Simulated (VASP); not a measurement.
A run of VASP 6.6.1 is set up as follows.

INCAR

```
SYSTEM = ZnS
PREC = Accurate ; ENCUT = 500
EDIFF = 1E-6 ; ISMEAR = 0
SIGMA = 0.1 ; LREAL = .FALSE.
LASPH = .TRUE. ; NELM = 120
ALGO = Normal ; ISIF = 2
LWAVE = .FALSE. ; LCHARG = .TRUE.
GGA = CA ; LELF = .TRUE.
LVHAR = .TRUE. ; NBANDS = 16
GGA_COMPAT = .FALSE.
```

File KPOINTS:

```
regular mesh
0
G
  6 6 6
  0 0 0
```

The input POSCAR:

```
ZnS
1.0
    0.0000000000      2.6936828800      2.6936828800
    2.6936828800      0.0000000000      2.6936828800
    2.6936828800      2.6936828800      0.0000000000
Zn S
1 1
Direct
    0.0000000000      0.0000000000      0.0000000000
    0.7500000000      0.7500000000      0.7500000000
```

Potentials or basis: VASP PAW LDA potentials, release 64 (Zn, S).

Command:

```console
$ cat potpaw_LDA.64/Zn/POTCAR potpaw_LDA.64/S/POTCAR > POTCAR
$ mpirun -np 1 vasp_std > vasp.out
```

**Question.** Estimate the band gap on the k mesh.

**Answer.** 1.93 eV.

**Question.** Predict the pressure.

**Answer.** -3.7 GPa.

Caveat: the cell stands under tension.

Cost: the LDA single point behind this (2 atoms in its input) needed 8.1 s of wall time on one MPI rank of Intel Xeon (Emerald Rapids). The host was shared with other jobs.
